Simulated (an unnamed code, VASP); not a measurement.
One calculation of Nb, two programs

```
Nb
1.0
    -1.62347    1.62347    1.62347
     1.62347   -1.62347    1.62347
     1.62347    1.62347   -1.62347
Nb
1
Cartesian
  0.0000 0.0000 0.0000
```

Alike in both runs: functional LDA; k mesh 16 × 16 × 16; occupations gaussian, width 0.1 eV; no spin polarisation.

The unnamed code relaxed the structure, and its values are those at the end. VASP's run is a single point on that final structure, the one shown.

```csv
,VASP,unnamed code
version,VASP 6.6.1,unnamed code
potentials or method,"VASP PAW LDA potentials, release 64 (Nb_sv), cutoff 520 eV","scalar-relativistic, plane waves, PAW"
valence electrons in the cell,13,13
```

VASP gave:

- gap on the k mesh at the Fermi level (eV): none
- pressure (GPa): -0.2

What did the unnamed code give for the same quantities?

gap on the k mesh at the Fermi level (eV): none; pressure (GPa): 0.0.

LDA's correlation is that of Perdew and Zunger in VASP and of Perdew and Wang (1992) in the unnamed code. A gap of «none» marks a metal or a gap that the smearing closes.

Cost of the runs:

|  | unnamed code | VASP |
| --- | --- | --- |
| wall time | 3.7 s | not given |
| run on | 4 threads | 1 core |
| processor | Arm Neoverse V1 | Intel Xeon 6975P-C |
| launch command | `dft run input.yaml --threads 4 --pin off --max-ram 10240MiB --backend cpu --events-out ev --progress --plain --runs-dir out` | `mpirun -np 1 vasp_std > vasp.out` |

Each time is that of a single run on a shared host, so it is rough. The unnamed code's time covers its whole relaxation, of 5 steps. The unnamed code was a development build. These times show the scale of the cost.
